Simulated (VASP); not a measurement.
## Co: single point with PBE

The system is Co.

```
CELL_PARAMETERS angstrom
2.49381 0.00000 0.00000
-1.24691 2.15970 0.00000
0.00000 0.00000 4.09100
ATOMIC_POSITIONS crystal
Co 0.33333 0.66667 0.25000
Co 0.66667 0.33333 0.75000
```

This cell differs from its parent crystal: equal xx and yy strain of -1 %.

```yaml
Program: VASP 6.6.1
Task: single point
Functional: PBE
Potentials_or_basis: VASP PAW PBE potentials, release 64 (Co)
Cutoff: 600 eV
k_mesh: 19 × 19 × 10
Occupations: fermi-dirac, width 0.05 eV
Spin: collinear spin, ferromagnetic start
Starting_moments: "[2.0, 2.0] μB"
```

```
Pressure                                              : -3.6 GPa
Net moment                                            : 3.24 μB per cell
Site moments                                          : Co +1.65 μB
Valence electrons inside the program's atomic spheres : Co 8.24
```

Stress tensor (GPa, compression positive):
```
-2.18  0.00  0.00
 0.00 -2.18  0.00
 0.00  0.00 -6.47
```

Levels at points of the mesh, in eV from the Fermi level:
Spin up:
```tsv
k point	band 9	band 10	band 11	band 12	band 13	band 14
(0.00, 0.00, 0.00)	-1.90	-0.88	-0.88	-0.22	6.01	22.03
(0.00, 0.00, 0.50)	-1.18	-1.18	-1.18	-1.18	14.48	14.48
```
Spin down:
```csv
k point,band 5,band 6,band 7,band 8,band 9,band 10
"(0.00, 0.00, 0.00)",-0.92,-0.58,-0.58,-0.30,-0.10,-0.10
"(0.00, 0.00, 0.50)",-0.97,-0.97,-0.97,-0.97,0.70,0.70
```

Run time: 3.4 min on 1 thread of Oxide Virtual Turin-like Processor (shared host), peak memory 0.26 GiB.

Caveat: the cell differs from its parent crystal (equal xx and yy strain of -1 %); the cell stands under tension.
